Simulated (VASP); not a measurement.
Write the native input for VASP 6.6.1 that does the following.

```
Task                   : relaxation of cell and atoms
Functional             : PBE
Potentials or basis    : VASP PAW PBE potentials, release 64 (Al, B, N)
Cutoff                 : 600 eV
k mesh                 : 14 × 14 × 14
Occupations            : gaussian, width 0.1 eV
Spin                   : no spin polarisation
Dipole correction      : no
Further INCAR settings : ALGO = Normal; EDIFF = 1e-06; IBRION = 2; EDIFFG = -0.01; NSW = 100; ISIF = 3
```

The structure of Al2B2N lies in POSCAR:

```
Al2B2N
1.0
   -1.9312647984      1.9312647984      5.0713618631
    1.9312647984     -1.9312647984      5.0713618631
    1.9312647984      1.9312647984     -5.0713618631
Al B N
2 2 1
Direct
    0.7500000000      0.2500000000      0.5000000000
    0.2500000000      0.7500000000      0.5000000000
    0.3659465486      0.3659465486      0.0000000000
    0.6340534514      0.6340534514      0.0000000000
    0.5000000000      0.5000000000      0.0000000000
```

The cell was generated, and may not be a known phase.

The input as run:

INCAR

```
ALGO     = Normal         # electronic algorithm
EDIFF    = 1E-6           # SCF threshold, eV
EDIFFG   = -0.01          # ionic threshold
ENCUT    = 600            # plane-wave cutoff, eV
GGA      = PE             # functional
IBRION   = 2              # ionic algorithm
ISIF     = 3              # what is computed and relaxed
ISMEAR   = 0              # smearing method
LASPH    = True           # aspherical terms in the spheres
LCHARG   = False          # write CHGCAR
LREAL    = False          # projectors in reciprocal space
LWAVE    = False          # write WAVECAR
NELM     = 60             # most SCF steps
NSW      = 100            # ionic steps
PREC     = Accurate       # precision mode
SIGMA    = 0.1            # smearing width, eV
```

KPOINTS

```
k-points
0
Gamma
  14 14 14
```

Potentials or basis: VASP PAW PBE potentials, release 64 (Al, B, N).

The run is started by

```bash
$ cat potpaw_PBE.64/Al/POTCAR potpaw_PBE.64/B/POTCAR potpaw_PBE.64/N/POTCAR > POTCAR
$ mpirun -np 1 vasp_std > vasp.out
```

Results of the run:

```
Relaxed volume                        : 15.14 Å³/atom
Relaxed cell                          : a = 5.776 Å, b = 5.776 Å, c = 5.776 Å, α = 141.01°, β = 141.01°, γ = 56.33°
Space group after relaxing (to 0.1 Å) : I4/mmm (No. 139)
Energy gained by relaxing             : 0.2 meV/atom
Ionic steps                           : 8
Pressure after relaxing               : 0.0 GPa
Band gap on the k mesh                : zero (an odd number of electrons rules out a gap without spin polarisation)
```

Caveat: an odd number of electrons without spin polarisation forces a metal; a magnetic or distorted state may lie lower.

Wall time 14 min on 1 thread of AMD EPYC 9R45 96-Core Processor (Zen 5), on a shared host, peak memory 0.52 GiB.
